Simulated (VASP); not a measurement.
TaRu, 2 atoms in the cell. The structure is monoclinic, space group Cm (No. 8). Conventional cell: a = 4.318 Å, b = 4.318 Å, c = 3.389 Å, α = 90.00°, β = 90.00°, γ = 90.00°. Within 3.6 Å of Ta (site symmetry m) lie 8 Ru at 2.71 to 2.78 Å and 6 Ta at 3.05 to 3.39 Å. Ru (site symmetry m) has 8 Ta at 2.71 to 2.78 Å and 6 Ru at 3.05 to 3.39 Å within 3.6 Å.  This cell differs from its parent crystal: all Ru atoms moved +0.037 Å, as atom 2 along Cartesian [1 1 1].

| Item | Value |
| --- | --- |
| Program | VASP 6.6.1 |
| Task | single point |
| Functional | PBEsol |
| Potentials or basis | VASP PAW PBE potentials, release 64 (Ta_pv, Ru_pv) |
| Cutoff | 500 eV |
| k mesh | 16 × 16 × 14 |
| Occupations | gaussian, width 0.15 eV |
| Spin | no spin polarisation |
| Dipole correction | no |
| Further INCAR settings | ALGO = Normal; EDIFF = 1e-06; NBANDS = 20 |

Potentials or basis: VASP PAW PBE potentials, release 64 (Ta_pv, Ru_pv).

Launch:

```sh
$ cat potpaw_PBE.64/Ta_pv/POTCAR potpaw_PBE.64/Ru_pv/POTCAR > POTCAR
$ mpirun -np 1 vasp_std > vasp.out
```

Hardware: 1 thread of Oxide Virtual Turin-like Processor, with other jobs on the host.

**Question.** Estimate the wall time of this run.

**Answer.** It took 7.9 min on 1 thread of Oxide Virtual Turin-like Processor, with other jobs on the host, peak memory 0.59 GiB. Counts: scf iterations 13, k points 962.
